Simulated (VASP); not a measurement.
# CdS (I-4m2) in VASP: notebook, part 2 of 2

VASP 6.6.1.

### Step 4. Electric field gradients, PBE (zz strain of +3 %)

Input file INCAR:

```
PREC     = Accurate       # precision mode
ENCUT    = 400            # plane-wave cutoff, eV
EDIFF    = 1E-8           # SCF threshold, eV
ISMEAR   = -1             # smearing method
SIGMA    = 0.02           # smearing width, eV
LREAL    = False          # projectors in reciprocal space
LASPH    = True           # aspherical terms in the spheres
NELM     = 120            # most SCF steps
ALGO     = Normal         # electronic algorithm
ISIF     = 2              # what is computed and relaxed
LWAVE    = False          # write WAVECAR
LCHARG   = False          # write CHGCAR
GGA      = PE             # functional
LEFG     = True         
NBANDS   = 16             # bands
GGA_COMPAT= False
```

Input file KPOINTS:

```
regular mesh
0
Gamma
  7 7 7
```

Input file POSCAR:

```
CdS
1.0
    0.0000000000      2.9429534649      3.0312420688
    2.9429534649      0.0000000000      3.0312420688
    2.9429534649      2.9429534649      0.0000000000
Cd S
1 1
Direct
    0.0000000000      0.0000000000      0.0000000000
    0.7500000000      0.7500000000      0.7500000000
```

Potentials or basis: VASP PAW PBE potentials, release 64 (Cd, S).

Launch:

```console
> cat potpaw_PBE.64/Cd/POTCAR potpaw_PBE.64/S/POTCAR > POTCAR
> mpirun -np 1 vasp_std > vasp.out
```

OUTCAR:

```text
PREC = Accurate
   ENCUT = 400
   EDIFF = 1E-8
   ISMEAR = -1
   LREAL = False
   LASPH = True
   NELM = 120
   ISIF = 2
   GGA = PE

 ion  position               nearest neighbor table
   1  0.000  0.000  0.000-   2 2.57   2 2.57   2 2.57   2 2.57
   2  0.750  0.750  0.750-   1 2.57   1 2.57   1 2.57   1 2.57

  LATTYP: Found a body centered tetragonal cell.
 ALAT       =     4.1619647035
 C/A-ratio  =     1.4566399692

  Lattice vectors:

 A1 = (  -2.9429534649,   0.0000000000,   3.0312420688)
 A2 = (   2.9429534649,   0.0000000000,   3.0312420688)
 A3 = (   0.0000000000,   2.9429534649,  -3.0312420688)

Analysis of symmetry for initial positions (statically):
=====================================================================
 Subroutine PRICEL returns:
 Original cell was already a primitive cell.

 Routine SETGRP: Setting up the symmetry group for a
 body centered tetragonal supercell.

 Subroutine GETGRP returns: Found  8 space group operations
 (whereof  8 operations were pure point group operations)
 out of a pool of 16 trial point group operations.

The static configuration has the point symmetry D_2d.

Analysis of symmetry for dynamics (positions and initial velocities):
=====================================================================
 Subroutine PRICEL returns:
 Original cell was already a primitive cell.

 Routine SETGRP: Setting up the symmetry group for a
 body centered tetragonal supercell.

 Subroutine GETGRP returns: Found  8 space group operations
 (whereof  8 operations were pure point group operations)
 out of a pool of 16 trial point group operations.

The dynamic configuration has the point symmetry D_2d.

 Subroutine INISYM returns: Found  8 space group operations
 (whereof  8 operations are pure point group operations),
 and found     1 'primitive' translations

----------------------------------------------------------------------------------------

                                     Primitive cell

  volume of cell :      52.5070

  direct lattice vectors                    reciprocal lattice vectors
     0.000000000  2.942953465  3.031242069    -0.169897352  0.169897352  0.164948885
     2.942953465  0.000000000  3.031242069     0.169897352 -0.169897352  0.164948885
     2.942953465  2.942953465  0.000000000     0.169897352  0.169897352 -0.164948885

  length of vectors
     4.224855450  4.224855450  4.161964703     0.291441855  0.291441855  0.291441855

  position of ions in fractional coordinates (direct lattice)
     0.000000000  0.000000000  0.000000000
     0.750000000  0.750000000  0.750000000

  ion indices of the primitive-cell ions
   primitive index   ion index
                 1           1
                 2           2

----------------------------------------------------------------------------------------

 KPOINTS: regular mesh

Automatic generation of k-mesh.
 Grid dimensions read from file:
 generate k-points for:    7    7    7

[... 70 lines left out ...]
   ISYM   =      2    0-nonsym 1-usesym 2-fastsym
   POTIM  = 0.5000    time-step for ionic-motion
   TEBEG  =    0.0;   TEEND  =   0.0 temperature during run
   PSTRESS=    0.0 pullay stress
   NELECT =      18.0000    total number of electrons
   NUPDOWN=      -1.0000    fix difference up-down
   EMIN   =  10.00;   EMAX   =-10.00  energy-range for DOS
   EFERMI =   0.00;   METHOD = LEGACY
   ISMEAR =    -1;   SIGMA  =   0.02  broadening in eV -4-tet -1-fermi 0-gaus
   EFERMI_NEDOS =   21; number of points for ismear=-14 and -15
   IALGO  =     38    algorithm
   IMIX   =      4    mixing-type and parameters
     AMIX     =   0.40;   BMIX     =  1.00
     AMIX_MAG =   1.60;   BMIX_MAG =  1.00
  volume/ion in A,a.u.               =      26.25       177.17
  Fermi-wavevector in a.u.,A,eV,Ry     =   1.145759  2.165170 17.861228  1.312763
  Thomas-Fermi vector in A             =   2.282446
   LORBIT       =      0    0 simple, 1 ext, 2 COOP (PROOUT), +10 PAW based schemes
   GGA     = PE    functional components
   LHFCALC =     F    Hartree Fock is set to
   AEXX    =    0.0000 exact exchange contribution
   IVDW    =     0    specifies the selected vdW correction
   LEPSILON=     F    determine dielectric tensor
   LRPA    =     F    only Hartree local field effects (RPA)
 non-spin polarized calculation
  energy-cutoff  :      400.00
  volume of cell :       52.51
 maximum number of plane-waves:       968
   NGX = 13   NGY = 13   NGZ = 13

 number of electron      18.0000005 magnetization

 Free energy of the ion-electron system (eV)
  ---------------------------------------------------
  ext. energy  EPLUGINS =         0.00000000
  ---------------------------------------------------
  free energy    TOTEN  =        -6.14227052 eV

  energy without entropy =       -6.14227052  energy(sigma->0) =       -6.14227052

 E-fermi :   1.2554     XC(G=0):  -8.8879

 val. band max:        0.8765084131   @ k =   0.0000   0.0000   0.0000
 cond. band min:       1.8660795220   @ k =   0.0000   0.0000   0.0000
 fundamental gap:      0.9895711089
 Fermi energy:         1.2554054472

 k-point     1 :       0.0000    0.0000    0.0000
  band No.  band energies     occupation
      1     -11.1903      2.00000
      2      -6.7037      2.00000
      3      -6.6860      2.00000
      4      -6.6860      2.00000
      5      -6.2907      2.00000
      6      -6.2829      2.00000
[... 433 lines left out ...]
      3      -6.5092      2.00000
      4      -6.3184      2.00000
      5      -6.2653      2.00000
      6      -5.9020      2.00000
[... 8 lines left out ...]
     15      12.8857      0.00000
     16      14.0672      0.00000

 [... further k-points ...]

------------------------ aborting loop because EDIFF is reached ----------------------------------------

  FORCE on cell =-STRESS in cart. coord.  units (eV):
  Direction    XX          YY          ZZ          XY          YZ          ZX
  --------------------------------------------------------------------------------------
  -------------------------------------------------------------------------------------
  Total       -0.1263080     -0.1263080     -0.3309833      0.0000000      0.0000000     -0.0000000
  in kB       -3.8541094     -3.8541094    -10.0994867      0.0000000      0.0000000     -0.0000000
  external PRESSURE =      -5.9359018 kB  Pullay stress =       0.0000000 kB

 VOLUME and BASIS-vectors are now :
 -----------------------------------------------------------------------------
  energy-cutoff  :      400.00
  volume of cell :       52.51
      direct lattice vectors                 reciprocal lattice vectors
     0.000000000  2.942953465  3.031242069    -0.169897352  0.169897352  0.164948885
     2.942953465  0.000000000  3.031242069     0.169897352 -0.169897352  0.164948885
     2.942953465  2.942953465  0.000000000     0.169897352  0.169897352 -0.164948885

 POSITION                                       TOTAL-FORCE (eV/Angst)
 -----------------------------------------------------------------------------------
      0.00000      0.00000      0.00000         0.000000      0.000000      0.000000
      4.41443      4.41443      4.54686        -0.000000     -0.000000     -0.000000
 -----------------------------------------------------------------------------------
    total drift:                               -0.000000     -0.000000     -0.000001

  FREE ENERGIE OF THE ION-ELECTRON SYSTEM (eV)
  ---------------------------------------------------
  free  energy   TOTEN  =        -6.1422705172 eV

  energy  without entropy=       -6.1422705171  energy(sigma->0) =       -6.14227052

 Electric field gradients (V/A^2)
---------------------------------------------------------------------
 ion       V_xx      V_yy      V_zz      V_xy      V_xz      V_yz
---------------------------------------------------------------------
   1       4.319     4.319    -8.639     0.002     0.000     0.000
   2      -2.910    -2.910     5.820    -0.000    -0.000    -0.000
---------------------------------------------------------------------

 Electric field gradients after diagonalization (V/A^2)
 (convention: |V_zz| > |V_xx| > |V_yy|)
----------------------------------------------------------------------
 ion       V_xx      V_yy      V_zz     asymmetry (V_yy - V_xx)/ V_zz
----------------------------------------------------------------------
   1       4.321     4.318    -8.639       0.000
   2      -2.910    -2.909     5.820       0.000
----------------------------------------------------------------------

           NMR quadrupolar parameters

 Cq : quadrupolar parameter    Cq=e*Q*V_zz/h
 eta: asymmetry parameters     (V_yy - V_xx)/ V_zz
 Q  : nuclear electric quadrupole moment in mb (millibarn)
----------------------------------------------------------------------
 ion       Cq(MHz)       eta       Q (mb)
----------------------------------------------------------------------
   1      -0.021       0.000       1.000
   2       0.014       0.000       1.000
----------------------------------------------------------------------
```

It took 17 s on 1 thread of Intel Xeon Platinum 8488C (Sapphire Rapids), shared host; peak memory 0.16 GiB.

What came out:

| Property | Result |
| --- | --- |
| Free energy | -6.1423 eV |
| Pressure | -0.6 GPa |
| Band gap on the k mesh | 0.99 eV |
| Largest electric field gradient by atom | Cd -8.6; S +5.8 V/Å² |

Electric field gradients, principal values (V/Å²):
```
atom   least  middle  greatest (by size)
1 Cd   4.318   4.321              -8.639
 2 S  -2.909  -2.910               5.820
```

Caveat: the cell differs from its parent crystal (zz strain of +3 %); without QUAD_EFG the Cq values of the log hold for a quadrupole moment of 1 mb, not for the nuclei.

### Step 5. Electric field gradients, PBE (zz strain of +3 %)

Input file INCAR:

```
SYSTEM = CdS
PREC = Accurate
ENCUT = 400
EDIFF = 1E-8
ISMEAR = -1
SIGMA = 0.02
LREAL = .FALSE.
LASPH = .TRUE.
NELM = 120
ALGO = Normal
ISIF = 2
LWAVE = .FALSE.
LCHARG = .FALSE.
GGA = PE
LEFG = .TRUE.
NBANDS = 16
GGA_COMPAT = .FALSE.
```

Input file KPOINTS:

```
Automatic mesh
0
G
  7 7 7
  0 0 0
```

POSCAR is that of step 4.

Potentials or basis: VASP PAW PBE potentials, release 64 (Cd, S).

Launch:

```console
> cat potpaw_PBE.64/Cd/POTCAR potpaw_PBE.64/S/POTCAR > POTCAR
> mpirun -np 1 vasp_std > vasp.out
```

OUTCAR:

```text
SYSTEM = CdS
   PREC = Accurate
   ENCUT = 400
   EDIFF = 1E-8
   ISMEAR = -1
   LREAL = .FALSE.
   LASPH = .TRUE.
   NELM = 120
   ISIF = 2
   GGA = PE

 ion  position               nearest neighbor table
   1  0.000  0.000  0.000-   2 2.57   2 2.57   2 2.57   2 2.57
   2  0.750  0.750  0.750-   1 2.57   1 2.57   1 2.57   1 2.57

  LATTYP: Found a body centered tetragonal cell.
 ALAT       =     4.1619647035
 C/A-ratio  =     1.4566399692

  Lattice vectors:

 A1 = (  -2.9429534649,   0.0000000000,   3.0312420688)
 A2 = (   2.9429534649,   0.0000000000,   3.0312420688)
 A3 = (   0.0000000000,   2.9429534649,  -3.0312420688)

Analysis of symmetry for initial positions (statically):
=====================================================================
 Subroutine PRICEL returns:
 Original cell was already a primitive cell.

 Routine SETGRP: Setting up the symmetry group for a
 body centered tetragonal supercell.

 Subroutine GETGRP returns: Found  8 space group operations
 (whereof  8 operations were pure point group operations)
 out of a pool of 16 trial point group operations.

The static configuration has the point symmetry D_2d.

Analysis of symmetry for dynamics (positions and initial velocities):
=====================================================================
 Subroutine PRICEL returns:
 Original cell was already a primitive cell.

 Routine SETGRP: Setting up the symmetry group for a
 body centered tetragonal supercell.

 Subroutine GETGRP returns: Found  8 space group operations
 (whereof  8 operations were pure point group operations)
 out of a pool of 16 trial point group operations.

[... 159 lines left out ...]
      4      -6.6860      2.00000
      5      -6.2907      2.00000
      6      -6.2829      2.00000
[... 433 lines left out ...]
      3      -6.5092      2.00000
      4      -6.3184      2.00000
      5      -6.2653      2.00000
      6      -5.9020      2.00000
[... 8 lines left out ...]
     15      12.8857      0.00000
     16      14.0672      0.00000

 [... further k-points ...]

------------------------ aborting loop because EDIFF is reached ----------------------------------------

  FORCE on cell =-STRESS in cart. coord.  units (eV):
  Direction    XX          YY          ZZ          XY          YZ          ZX
  --------------------------------------------------------------------------------------
  -------------------------------------------------------------------------------------
  Total       -0.1263080     -0.1263080     -0.3309833      0.0000000      0.0000000     -0.0000000
  in kB       -3.8541094     -3.8541094    -10.0994867      0.0000000      0.0000000     -0.0000000
  external PRESSURE =      -5.9359018 kB  Pullay stress =       0.0000000 kB

 VOLUME and BASIS-vectors are now :
 -----------------------------------------------------------------------------
  energy-cutoff  :      400.00
  volume of cell :       52.51
      direct lattice vectors                 reciprocal lattice vectors
     0.000000000  2.942953465  3.031242069    -0.169897352  0.169897352  0.164948885
     2.942953465  0.000000000  3.031242069     0.169897352 -0.169897352  0.164948885
     2.942953465  2.942953465  0.000000000     0.169897352  0.169897352 -0.164948885

 POSITION                                       TOTAL-FORCE (eV/Angst)
 -----------------------------------------------------------------------------------
      0.00000      0.00000      0.00000         0.000000      0.000000      0.000000
      4.41443      4.41443      4.54686        -0.000000     -0.000000     -0.000000
 -----------------------------------------------------------------------------------
    total drift:                               -0.000000     -0.000000     -0.000001

  FREE ENERGIE OF THE ION-ELECTRON SYSTEM (eV)
  ---------------------------------------------------
  free  energy   TOTEN  =        -6.1422705172 eV

  energy  without entropy=       -6.1422705171  energy(sigma->0) =       -6.14227052

 Electric field gradients (V/A^2)
---------------------------------------------------------------------
 ion       V_xx      V_yy      V_zz      V_xy      V_xz      V_yz
---------------------------------------------------------------------
   1       4.319     4.319    -8.639     0.002     0.000     0.000
   2      -2.910    -2.910     5.820    -0.000    -0.000    -0.000
---------------------------------------------------------------------

 Electric field gradients after diagonalization (V/A^2)
 (convention: |V_zz| > |V_xx| > |V_yy|)
----------------------------------------------------------------------
 ion       V_xx      V_yy      V_zz     asymmetry (V_yy - V_xx)/ V_zz
----------------------------------------------------------------------
   1       4.321     4.318    -8.639       0.000
   2      -2.910    -2.909     5.820       0.000
----------------------------------------------------------------------

           NMR quadrupolar parameters

 Cq : quadrupolar parameter    Cq=e*Q*V_zz/h
 eta: asymmetry parameters     (V_yy - V_xx)/ V_zz
 Q  : nuclear electric quadrupole moment in mb (millibarn)
----------------------------------------------------------------------
 ion       Cq(MHz)       eta       Q (mb)
----------------------------------------------------------------------
   1      -0.021       0.000       1.000
   2       0.014       0.000       1.000
----------------------------------------------------------------------
```

Run time: 17 s. Hardware: 1 thread of Intel Xeon Platinum 8488C (Sapphire Rapids), shared host; peak memory 0.16 GiB.

Results:

| Quantity | Value |
| --- | --- |
| Free energy | -6.1423 eV |
| Pressure | -0.6 GPa |
| Band gap on the k mesh | 0.99 eV |
| Largest electric field gradient by atom | Cd -8.6; S +5.8 V/Å² |

Stress tensor (GPa, compression positive):
```
-0.39  0.00  0.00
 0.00 -0.39  0.00
 0.00  0.00 -1.01
```

Electric field gradients, principal values (V/Å²):
| atom | least | middle | greatest (by size) |
| --- | --- | --- | --- |
| 1 Cd | 4.318 | 4.321 | -8.639 |
| 2 S | -2.909 | -2.910 | 5.820 |

Caveat: the cell differs from its parent crystal (zz strain of +3 %); without QUAD_EFG the Cq values of the log hold for a quadrupole moment of 1 mb, not for the nuclei.
